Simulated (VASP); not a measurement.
# ZnS: single point with PBE

ZnS:

```
Zn S
1.0
     0.00000    2.66624    2.66624
     2.66624    0.00000    2.66624
     2.66624    2.66624    0.00000
Zn S
1 1
Cartesian
  1.3331 1.3331 1.3331
  0.0000 0.0000 0.0000
```

```json
{
  "Program": "VASP 6.6.1",
  "Task": "single point",
  "Functional": "PBE",
  "Potentials or basis": "VASP PAW PBE potentials, release 64 (Zn, S)",
  "Cutoff": "500 eV",
  "k mesh": "10 × 10 × 10",
  "Occupations": "gaussian, width 0.02 eV",
  "Spin": "no spin polarisation",
  "Dipole correction": "no",
  "Further INCAR settings": "ALGO = Normal; EDIFF = 1e-06; NBANDS = 16"
}
```

```json
{
  "Pressure": "5.1 GPa",
  "Band gap on the k mesh": "2.29 eV"
}
```

Levels at points of the mesh, in eV from the valence-band top:
| k point | band 7 | band 8 | band 9 | band 10 | band 11 | band 12 |
| --- | --- | --- | --- | --- | --- | --- |
| (0.00, 0.00, 0.00) | 0.00 | 0.00 | 0.00 | 2.29 | 6.37 | 6.37 |
| (0.50, 0.00, 0.00) | -5.55 | -0.93 | -0.93 | 3.39 | 6.90 | 6.90 |
| (0.50, 0.50, 0.00) | -4.72 | -2.37 | -2.37 | 3.31 | 4.07 | 11.27 |

Wall time 20 s on 1 thread of Intel(R) Xeon(R) Processor (Emerald Rapids), on a shared host, peak memory 0.17 GiB.

Caveat: the cell stands under pressure. PBE gaps usually lie below the measured ones, often by a third to a half.
